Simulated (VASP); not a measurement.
Set up this calculation in VASP 6.6.1, as the native input.

| Property | Result |
| --- | --- |
| Task | relaxation of cell and atoms |
| Functional | PBEsol |
| Potentials or basis | VASP PAW PBE potentials, release 64 (Pt) |
| Cutoff | 500 eV |
| k mesh | 24 × 24 × 24 |
| Occupations | fermi-dirac, width 0.1 eV |
| Spin | no spin polarisation |
| Target pressure | 2 GPa |
| Dipole correction | no |
| Further INCAR settings | ALGO = Normal; EDIFF = 1e-07; IBRION = 2; EDIFFG = -0.002; NSW = 100; ISIF = 3 |

The structure of Pt lies in POSCAR:

```
Pt
1.0
    0.0000000000      1.9598939866      1.9598939866
    1.9598939866      0.0000000000      1.9598939866
    1.9598939866      1.9598939866      0.0000000000
Pt
1
Direct
    0.0000000000      0.0000000000      0.0000000000
```

One way to write it, as run:

INCAR

```
PREC = Accurate
ENCUT = 500
EDIFF = 1E-7
ISMEAR = -1
SIGMA = 0.1
LREAL = F
LASPH = T
NELM = 120
ALGO = Normal
ISIF = 3
LWAVE = F
LCHARG = F
GGA = PS
IBRION = 2
NSW = 100
EDIFFG = -0.002
PSTRESS = 20.0
GGA_COMPAT = F
NELMIN = 4
```

KPOINTS

```
Automatic mesh
0
Gamma
  24 24 24
```

Potentials or basis: VASP PAW PBE potentials, release 64 (Pt).

Launch:

```console
$ cat potpaw_PBE.64/Pt/POTCAR > POTCAR
$ mpirun -np 1 vasp_std > vasp.out
```

It gave:

* Relaxed volume: 14.93 Å³/atom
* Relaxed cell: a = 2.764 Å, b = 2.764 Å, c = 2.764 Å, α = 60.00°, β = 60.00°, γ = 60.00°
* Space group after relaxing (to 0.1 Å): Fm-3m (No. 225)
* Energy change on relaxing (the run minimises the enthalpy): +0.6 meV/atom
* Ionic steps: 3
* Pressure after relaxing: 2.0 GPa
* Band gap on the k mesh: zero (bands 5 and 6 overlap by 2.27 eV)

Caveat: the cell is relaxed towards a set pressure, so the run minimises the enthalpy, not the energy; the PAW data sets were made with another functional, which shifts forces and pressure a little; spin-orbit coupling is left out, which moves the levels of the heavy elements.

Wall time 76 s on 1 thread of Intel Xeon 8259CL, on a shared host, peak memory 0.18 GiB.
